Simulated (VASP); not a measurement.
Write the native input for VASP 6.6.1 that does the following.

```yaml
Task: single point
Functional: r2SCAN
Potentials_or_basis: VASP PAW PBE potentials, release 64 (Ge_d, S)
Cutoff: 550 eV
k_mesh: 4 × 8 × 6
Occupations: gaussian, width 0.02 eV
Spin: no spin polarisation
Dipole_correction: no
Further_INCAR_settings: ALGO = Normal; EDIFF = 1e-06; NBANDS = 50
```

Crystal: GeS.

```xyz
8
Lattice="10.8272 0.0000 0.0000 0.0000 3.5905 0.0000 0.0000 0.0000 4.5468" Properties=species:S:1:pos:R:3 pbc="T T T"
Ge    1.3879    0.8976    0.6175
Ge    4.0257    2.6929    2.8908
Ge    6.8015    0.8976    1.6559
Ge    9.4393    2.6929    3.9293
S     9.1453    0.8976    2.3326
S     7.0955    2.6929    0.0592
S     3.7317    0.8976    4.4876
S     1.6819    2.6929    2.2142
```

One way to write it, as run:

POSCAR

```
GeS
1.0
   10.8272282405      0.0000000000      0.0000000000
    0.0000000000      3.5905284341      0.0000000000
    0.0000000000      0.0000000000      4.5467604694
Ge S
4 4
Direct
    0.1281875963      0.2500000000      0.1358025507
    0.3718124037      0.7500000000      0.6358025507
    0.6281875963      0.2500000000      0.3641974493
    0.8718124037      0.7500000000      0.8641974493
    0.8446606007      0.2500000000      0.5130193368
    0.6553393993      0.7500000000      0.0130193368
    0.3446606007      0.2500000000      0.9869806632
    0.1553393993      0.7500000000      0.4869806632
```

INCAR.step1

```
SYSTEM = GeS
  PREC = Accurate
  ENCUT = 550
  ISMEAR = 0
  SIGMA = 0.02
  LREAL = .FALSE.
  LASPH = .TRUE.
  NELM = 120
  NBANDS = 50
  GGA = PE
  ALGO = Normal
  EDIFF = 1E-5
  LWAVE = .TRUE.
  LCHARG = .FALSE.
  GGA_COMPAT = .FALSE.
```

INCAR.step2

```
SYSTEM = GeS
  PREC = Accurate
  ENCUT = 550
  EDIFF = 1E-6
  ISMEAR = 0
  SIGMA = 0.02
  LREAL = .FALSE.
  LASPH = .TRUE.
  NELM = 120
  ALGO = Normal
  ISIF = 2
  LWAVE = .FALSE.
  LCHARG = .FALSE.
  METAGGA = R2SCAN
  LMIXTAU = .TRUE.
  NBANDS = 50
  ISTART = 1
  GGA_COMPAT = .FALSE.
```

KPOINTS

```
Automatic mesh
0
G
  4 8 6
  0 0 0
```

Potentials or basis: VASP PAW PBE potentials, release 64 (Ge_d, S).

The run is started by

```console
$ cat potpaw_PBE.64/Ge_d/POTCAR potpaw_PBE.64/S/POTCAR > POTCAR
$ cp INCAR.step1 INCAR
$ mpirun -np 1 vasp_std > vasp.out
$ cp INCAR.step2 INCAR
$ mpirun -np 1 vasp_std > vasp.out
```

It gave:

- Pressure: 0.0 GPa
- Band gap on the k mesh: 1.36 eV

Caveat: the PAW data sets were made with another functional, which shifts forces and pressure a little.

Wall time 47 min on 1 thread of Oxide Virtual Turin-like Processor (shared host), peak memory 0.56 GiB.
